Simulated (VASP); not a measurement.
Wanted: the native input for a VASP 6.6.1 run.

```yaml
Task: single point
Functional: PBE
Dispersion: D3(BJ)
Potentials_or_basis: VASP PAW PBE potentials, release 64 (Mo_sv, S)
Cutoff: 400 eV
k_mesh: 12 × 12 × 1
Occupations: gaussian, width 0.1 eV
Spin: no spin polarisation
Dipole_correction: yes
Further_INCAR_settings: ALGO = Normal; EDIFF = 1e-06; NBANDS = 35; NELMDL = -8
```

The structure of MoS2 lies in POSCAR:

```
MoS2
1.0
    3.1348192572      0.0000000000      0.0000000000
   -1.5674096286      2.7148331130      0.0000000000
    0.0000000000      0.0000000000     23.9379458648
Mo S
2 4
Direct
    0.0000000000      0.0000000000      0.2552218349
    1.6666666667      0.3333333333      0.5459306940
    0.3333333333      0.6666666667      0.3224576150
    0.6666666667      0.3333333333      0.1879860547
    1.3333333333     -0.3333333333      0.6131664742
    1.0000000000      0.0000000000      0.4786949138
```

This cell differs from its parent crystal: layers slid over each other.

One way to write it, as run:

INCAR

```
SYSTEM = MoS2
PREC = Accurate ; ENCUT = 400
EDIFF = 1E-6 ; ISMEAR = 0
SIGMA = 0.1 ; LREAL = .False.
LASPH = .True. ; NELM = 120
ALGO = Normal ; ISIF = 2
LWAVE = .False. ; LCHARG = .False.
LDIPOL = .True. ; IDIPOL = 3
DIPOL = 0.5 0.5 0.401 ; GGA = PE
IVDW = 12 ; NBANDS = 35
GGA_COMPAT = .False. ; NELMDL = -8
```

KPOINTS

```
regular mesh
0
Gamma
  12 12 1
  0 0 0
```

Potentials or basis: VASP PAW PBE potentials, release 64 (Mo_sv, S).

Run with:

```bash
$ cat potpaw_PBE.64/Mo_sv/POTCAR potpaw_PBE.64/S/POTCAR > POTCAR
$ mpirun -np 1 vasp_std > vasp.out
```

It gave:

The largest force is 0.075 eV/Å. The band gap on the k mesh is zero (bands 26 and 27 overlap by 0.47 eV) and the dispersion energy per atom is -0.353 eV.

Caveat: the cell differs from its parent crystal (layers slid over each other).

It took 3.6 min on 1 thread of Intel Xeon 8481C (shared host), peak memory 0.28 GiB.
